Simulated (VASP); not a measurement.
# AlGa3N4 (pbe) (Cm) in VASP: a series of runs

AlGa3N4 (pbe) is run at these levels: PBE; tasks: single point.

Program: VASP 6.6.1. These are calculated values, not measurements. Logs are shortened: lines on timing, memory, paths and dates and some standing lists are left out, and cuts for length are marked.

## (1) The cell of the first run

Symmetry: Cm, No. 8, monoclinic system. The conventional cell has a = 10.582 Å, b = 3.191 Å, c = 5.524 Å, α = 90.00°, β = 100.07°, γ = 90.00°. Within 2.5 Å of Al (site symmetry m) lie 4 N at 1.90 to 1.92 Å. Within 2.6 Å of Ga (site symmetry m) lie 4 N at 1.96 to 1.98 Å. Ga (site symmetry m) has 4 N at 1.97 to 1.98 Å within 2.6 Å. Ga (site symmetry m) has 4 N at 1.96 to 1.97 Å within 2.6 Å. Within 2.5 Å of N (site symmetry m) lie 1 Al at 1.91 Å and 3 Ga at 1.97 Å. Within 2.5 Å of N (site symmetry m) lie 1 Al at 1.90 Å and 3 Ga at 1.96 to 1.97 Å. N (site symmetry m) has 2 Al at 1.92 Å and 2 Ga at 1.98 Å within 2.5 Å. Within 2.6 Å of N (site symmetry m) lie 4 Ga at 1.96 to 1.97 Å.

## (2) Single point, PBE

The input, INCAR:

```
SYSTEM = AlGa3N4
PREC = Accurate
ENCUT = 520
EDIFF = 1E-7
ISMEAR = 0
SIGMA = 0.02
LREAL = .False.
LASPH = .True.
NELM = 100
ALGO = Normal
ISIF = 2
LWAVE = .False.
LCHARG = .False.
GGA = PE
NBANDS = 41
```

The input, KPOINTS:

```
Automatic mesh
0
Gamma
  10 10 6
  0 0 0
```

The input, POSCAR:

```
AlGa3N4
1.0
    0.0000000000     -2.2565766985     -2.2565766985
    2.2544740292      4.5131534724     -2.2565767740
    4.5087905959     -2.2565239753      2.2565239753
Al Ga N
1 3 4
Direct
    0.7502307669      0.5004615338      0.2505640455
    0.4987554850     -0.0024890300      0.4974240144
    0.2501602410      0.5003204820      0.7498519199
    0.0009387589      0.0018775179      0.0023053247
    0.8117363153      0.6234726306      0.9455161724
    0.5678007905      0.1356015810      0.1894237772
    0.3090291038      0.6180582076      0.4280397478
    0.0613485386      0.1226970771      0.6868749981
```

Potentials or basis: VASP PAW PBE potentials, release 64 (Al, Ga_d, N).

Run with:

```
$ cat potpaw_PBE.64/Al/POTCAR potpaw_PBE.64/Ga_d/POTCAR potpaw_PBE.64/N/POTCAR > POTCAR
$ mpirun -np 1 vasp_std > vasp.out
```

OUTCAR:

```text
SYSTEM = AlGa3N4
   PREC = Accurate
   ENCUT = 520
   EDIFF = 1E-7
   ISMEAR = 0
   LREAL = .False.
   LASPH = .True.
   NELM = 100
   ISIF = 2
   GGA = PE

 ion  position               nearest neighbor table
   1  0.750  0.500  0.251-   6 1.90   5 1.91   7 1.92   7 1.92
   2  0.499  0.998  0.497-   8 1.96   8 1.96   6 1.97   7 1.98
   3  0.250  0.500  0.750-   8 1.97   5 1.97   5 1.97   7 1.98
   4  0.001  0.002  0.002-   8 1.96   6 1.96   6 1.96   5 1.97
   5  0.812  0.623  0.946-   1 1.91   4 1.97   3 1.97   3 1.97
   6  0.568  0.136  0.189-   1 1.90   4 1.96   4 1.96   2 1.97
   7  0.309  0.618  0.428-   1 1.92   1 1.92   2 1.98   3 1.98
   8  0.061  0.123  0.687-   4 1.96   2 1.96   2 1.96   3 1.97

  LATTYP: Found a base centered monoclinic cell.
 ALAT       =    10.5824906242
 B/A-ratio  =     0.3015624095
 C/A-ratio  =     0.5219807850
 COS(beta)  =    -0.1748697518

  Lattice vectors:

 A1 = (   2.2544740292,   2.2565767739,  -4.5131534725)
 A2 = (   2.2544740292,   4.5131534724,  -2.2565767740)
 A3 = (   4.5087905959,  -2.2565239753,   2.2565239753)

Analysis of symmetry for initial positions (statically):
=====================================================================
 Subroutine PRICEL returns:
 Original cell was already a primitive cell.

 Routine SETGRP: Setting up the symmetry group for a
 base centered monoclinic supercell.

 Subroutine GETGRP returns: Found  2 space group operations
 (whereof  2 operations were pure point group operations)
 out of a pool of  4 trial point group operations.

The static configuration has the point symmetry C_1h.

Analysis of symmetry for dynamics (positions and initial velocities):
=====================================================================
 Subroutine PRICEL returns:
 Original cell was already a primitive cell.

 Routine SETGRP: Setting up the symmetry group for a
 base centered monoclinic supercell.

 Subroutine GETGRP returns: Found  2 space group operations
 (whereof  2 operations were pure point group operations)
 out of a pool of  4 trial point group operations.

The dynamic configuration has the point symmetry C_1h.

 Subroutine INISYM returns: Found  2 space group operations
 (whereof  2 operations are pure point group operations),
 and found     1 'primitive' translations

----------------------------------------------------------------------------------------

                                     Primitive cell

  volume of cell :      91.8378

  direct lattice vectors                    reciprocal lattice vectors
     0.000000000 -2.256576698 -2.256576698     0.055445785 -0.166181085 -0.276968045
     2.254474029  4.513153472 -2.256576774     0.110891569  0.110786960 -0.110786960
     4.508790596 -2.256523975  2.256523975     0.166341244 -0.055395415  0.055395415

  length of vectors
     3.191281372  5.526603491  5.523856763     0.327721964  0.191949059  0.183866020

  position of ions in fractional coordinates (direct lattice)
     0.750230767  0.500461534  0.250564045
     0.498755485  0.997510970  0.497424014
     0.250160241  0.500320482  0.749851920
     0.000938759  0.001877518  0.002305325
     0.811736315  0.623472631  0.945516172
     0.567800791  0.135601581  0.189423777
     0.309029104  0.618058208  0.428039748
     0.061348539  0.122697077  0.686874998

  ion indices of the primitive-cell ions
   primitive index   ion index
                 1           1
                 2           2
                 3           3
                 4           4
                 5           5
                 6           6
                 7           7
                 8           8

----------------------------------------------------------------------------------------

 KPOINTS: Automatic mesh

Automatic generation of k-mesh.
 Grid dimensions read from file:
 generate k-points for:   10   10    6

 Generating k-lattice:

  Cartesian coordinates                     Fractional coordinates (reciprocal lattice)
     0.005544578 -0.016618108 -0.027696805     0.100000000 -0.000000000 -0.000000000
     0.011089157  0.011078696 -0.011078696     0.000000000  0.100000000  0.000000000
     0.027723541 -0.009232569  0.009232569     0.000000000 -0.000000000  0.166666667

  Length of vectors
     0.032772196  0.019194906  0.030644337

  Shift w.r.t. Gamma in fractional coordinates (k-lattice)
     0.000000000  0.000000000  0.000000000

 Subroutine IBZKPT returns following result:
 ===========================================

 Found    172 irreducible k-points:

 Following reciprocal coordinates:
            Coordinates               Weight
  0.000000  0.000000  0.000000      1.000000
  0.100000 -0.000000  0.000000      4.000000
  0.200000 -0.000000  0.000000      4.000000
  0.300000  0.000000  0.000000      4.000000
  0.400000  0.000000 -0.000000      4.000000
  0.500000 -0.000000 -0.000000      2.000000
[... 16 lines left out ...]
  0.000000  0.300000 -0.000000      2.000000
  0.100000  0.300000 -0.000000      4.000000
 [... further k-points ...]
   k-points           NKPTS =    172   k-points in BZ     NKDIM =    172   number of bands    NBANDS=     41
   number of dos      NEDOS =    301   number of ions     NIONS =      8
   total plane-waves  NPLWV =  42336
   dimension x,y,z NGX =    24 NGY =   42 NGZ =   42
   dimension x,y,z NGXF=    48 NGYF=   84 NGZF=   84
   ions per type =               1   3   4
   NGX,Y,Z   is equivalent  to a cutoff of  12.50, 12.63, 12.64 a.u.
   NGXF,Y,Z  is equivalent  to a cutoff of  25.01, 25.27, 25.28 a.u.
 SYSTEM =  AlGa3N4
   PREC   = accura    normal or accurate (medium, high low for compatibility)
   ISTART =      0    job   : 0-new  1-cont  2-samecut
   ICHARG =      2    charge: 1-file 2-atom 10-const
   ISPIN  =      1    spin polarized calculation?
   LNONCOLLINEAR =      F non collinear calculations
   LSORBIT =      F    spin-orbit coupling
   LASPH  =      T    aspherical Exc in radial PAW
   ENCUT  =  520.0 eV  38.22 Ry    6.18 a.u.   5.93 10.28 10.27*2*pi/ulx,y,z
   NELM   =    100;   NELMIN=  2; NELMDL= -5     # of ELM steps
   EDIFF  = 0.1E-06   stopping-criterion for ELM
   LREAL  =      F    real-space projection
   EDIFFG = 0.1E-05   stopping-criterion for IOM
   NSW    =      0    number of steps for IOM
   IBRION =     -1    ionic relax: 0-MD 1-quasi-New 2-CG
   NFREE  =      0    steps in history (QN), initial steepest desc. (CG)
   ISIF   =      2    stress and relaxation
   ISYM   =      2    0-nonsym 1-usesym 2-fastsym
   POTIM  = 0.5000    time-step for ionic-motion
   TEBEG  =    0.0;   TEEND  =   0.0 temperature during run
   PSTRESS=    0.0 pullay stress
   NELECT =      62.0000    total number of electrons
   NUPDOWN=      -1.0000    fix difference up-down
   EMIN   =  10.00;   EMAX   =-10.00  energy-range for DOS
   EFERMI =   0.00;   METHOD = LEGACY
   ISMEAR =     0;   SIGMA  =   0.02  broadening in eV -4-tet -1-fermi 0-gaus
   EFERMI_NEDOS =   21; number of points for ismear=-14 and -15
   IALGO  =     38    algorithm
   IMIX   =      4    mixing-type and parameters
     AMIX     =   0.40;   BMIX     =  1.00
     AMIX_MAG =   1.60;   BMIX_MAG =  1.00
  volume/ion in A,a.u.               =      11.48        77.47
  Fermi-wavevector in a.u.,A,eV,Ry     =   1.436145  2.713920 28.062177  2.062512
  Thomas-Fermi vector in A             =   2.555365
   LORBIT       =      0    0 simple, 1 ext, 2 COOP (PROOUT), +10 PAW based schemes
   GGA     = PE    functional components
   LHFCALC =     F    Hartree Fock is set to
   AEXX    =    0.0000 exact exchange contribution
   IVDW    =     0    specifies the selected vdW correction
   LEPSILON=     F    determine dielectric tensor
   LRPA    =     F    only Hartree local field effects (RPA)
 non-spin polarized calculation
 Gauss-broadening in eV      SIGMA  =   0.02
  energy-cutoff  :      520.00
  volume of cell :       91.84
 maximum number of plane-waves:      2494
   NGX = 11   NGY = 21   NGZ = 21

 number of electron      62.0000005 magnetization

 Free energy of the ion-electron system (eV)
  ---------------------------------------------------
  ext. energy  EPLUGINS =         0.00000000
  ---------------------------------------------------
  free energy    TOTEN  =       -51.28791487 eV

  energy without entropy =      -51.28791487  energy(sigma->0) =      -51.28791487

 E-fermi :   5.3307     XC(G=0): -11.3678

 val. band max:        5.2120804463   @ k =   0.0000   0.0000   0.0000
 cond. band min:       7.2706252738   @ k =   0.0000   0.0000   0.0000
 fundamental gap:      2.0585448274
 Fermi energy:         5.3306793834

 k-point     1 :       0.0000    0.0000    0.0000
  band No.  band energies     occupation
      1     -10.3362      2.00000
      2      -9.5038      2.00000
      3      -9.2687      2.00000
      4      -9.0888      2.00000
      5      -8.0515      2.00000
      6      -8.0497      2.00000
[... 33 lines left out ...]
     40      15.5122      0.00000
     41      15.7112      0.00000

 k-point     2 :       0.1000   -0.0000    0.0000
  band No.  band energies     occupation
      1     -10.2544      2.00000
      2      -9.4907      2.00000
      3      -9.2601      2.00000
      4      -9.0769      2.00000
      5      -8.0423      2.00000
      6      -8.0341      2.00000
[... 33 lines left out ...]
     40      15.2824      0.00000
     41      15.4010      0.00000

 k-point     3 :       0.2000   -0.0000    0.0000
  band No.  band energies     occupation
      1     -10.0346      2.00000
      2      -9.4578      2.00000
      3      -9.2408      2.00000
      4      -9.0473      2.00000
      5      -8.0199      2.00000
      6      -7.9996      2.00000
[... 875 lines left out ...]
      2      -9.5637      2.00000
      3      -9.3496      2.00000
      4      -9.0834      2.00000
      5      -8.0385      2.00000
      6      -8.0256      2.00000
[... 33 lines left out ...]
     40      15.5807      0.00000
     41      15.6332      0.00000

 k-point    24 :       0.1000    0.3000   -0.0000
  band No.  band energies     occupation
      1      -9.9722      2.00000
      2      -9.5639      2.00000
      3      -9.3513      2.00000
      4      -9.0742      2.00000
      5      -8.0279      2.00000
      6      -8.0127      2.00000
[... 33 lines left out ...]
     40      15.4240      0.00000
     41      15.7252      0.00000

 [... further k-points ...]
[... 5 lines left out ...]
  --------------------------------------------------------------------------------------
  -------------------------------------------------------------------------------------
  Total       -0.0003795     -0.0020897     -0.0020897      0.0014270     -0.0038876     -0.0014270
  in kB       -0.0066211     -0.0364569     -0.0364569      0.0248956     -0.0678213     -0.0248949
  external PRESSURE =      -0.0265117 kB  Pullay stress =       0.0000000 kB

 VOLUME and BASIS-vectors are now :
 -----------------------------------------------------------------------------
  energy-cutoff  :      520.00
  volume of cell :       91.84
      direct lattice vectors                 reciprocal lattice vectors
     0.000000000 -2.256576698 -2.256576698     0.055445785 -0.166181085 -0.276968045
     2.254474029  4.513153472 -2.256576774     0.110891569  0.110786960 -0.110786960
     4.508790596 -2.256523975  2.256523975     0.166341244 -0.055395415  0.055395415

 POSITION                                       TOTAL-FORCE (eV/Angst)
 -----------------------------------------------------------------------------------
      2.25802      0.00030     -2.25688        -0.000102     -0.001092      0.001092
      4.49164      2.25399     -2.25399         0.003277      0.001936     -0.001936
      4.50888      0.00146     -0.00146         0.000712     -0.001318      0.001318
      0.01463      0.00115     -0.00115        -0.000586      0.001743     -0.001743
      5.66874     -1.15150     -1.10508         0.008398     -0.007718      0.007718
      1.15978     -1.09673     -1.15984         0.008050      0.007468     -0.007468
      3.32334      1.12616     -1.12616        -0.018350      0.000577     -0.000577
      3.37359     -1.13464      1.13464        -0.001399     -0.001597      0.001597
 -----------------------------------------------------------------------------------
    total drift:                               -0.000179      0.000142     -0.000094

  FREE ENERGIE OF THE ION-ELECTRON SYSTEM (eV)
  ---------------------------------------------------
  free  energy   TOTEN  =       -51.2879148666 eV

  energy  without entropy=      -51.2879148666  energy(sigma->0) =      -51.28791487
```

Run time: 8.8 min. Hardware: 1 thread of AMD EPYC 9R45 (Zen 5), shared host; peak memory 0.54 GiB.

Results:

| Quantity | Value |
| --- | --- |
| Free energy | -51.2879 eV |
| Pressure | 0.0 GPa |
| Largest force | 0.018 eV/Å |
| Band gap on the k mesh | 2.06 eV, direct |

Forces in eV/Å, atoms in the order of the input:
```
Al   0.000 -0.001  0.001
Ga   0.003  0.002 -0.002
Ga   0.001 -0.001  0.001
Ga  -0.001  0.002 -0.002
N    0.008 -0.008  0.008
N    0.008  0.007 -0.007
N   -0.018  0.001 -0.001
N   -0.001 -0.002  0.002
```

[end of part 1 of 2]
